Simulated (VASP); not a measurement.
Sn: single point with LDA

Crystal: Sn.

```
Sn
1.0
     4.64092    0.00000    0.00000
     0.00000    4.64092    0.00000
     0.00000    0.00000    4.64092
Sn
3
Direct
  0.50000 0.00000 0.50000
  0.00000 0.50000 0.50000
  0.50000 0.50000 0.00000
```

This isn't the form of Sn at room conditions, which is tetragonal (white tin).

```json
{"Program": "VASP 6.6.1", "Task": "single point", "Functional": "LDA", "Potentials or basis": "VASP PAW LDA potentials, release 64 (Sn_d)", "Cutoff": "500 eV", "k mesh": "5 × 5 × 5", "Occupations": "fermi-dirac, width 0.15 eV", "Spin": "no spin polarisation"}
```

| Quantity | Value |
| --- | --- |
| Pressure | -5.4 GPa |
| Band gap on the k mesh | zero (bands 21 and 22 overlap by 2.82 eV) |

Levels at points of the mesh, in eV from the Fermi level:
```csv
k point,band 19,band 20,band 21,band 22,band 23,band 24
"(0.00, 0.00, 0.00)",-2.23,-2.23,-2.23,2.68,3.23,3.23
```

It took 11 s on 1 thread of Intel(R) Xeon(R) Platinum 8488C (Sapphire Rapids) (shared host), peak memory 0.17 GiB.

Caveat: the cell stands under tension; spin-orbit coupling is left out, which moves the levels of the heavy elements.
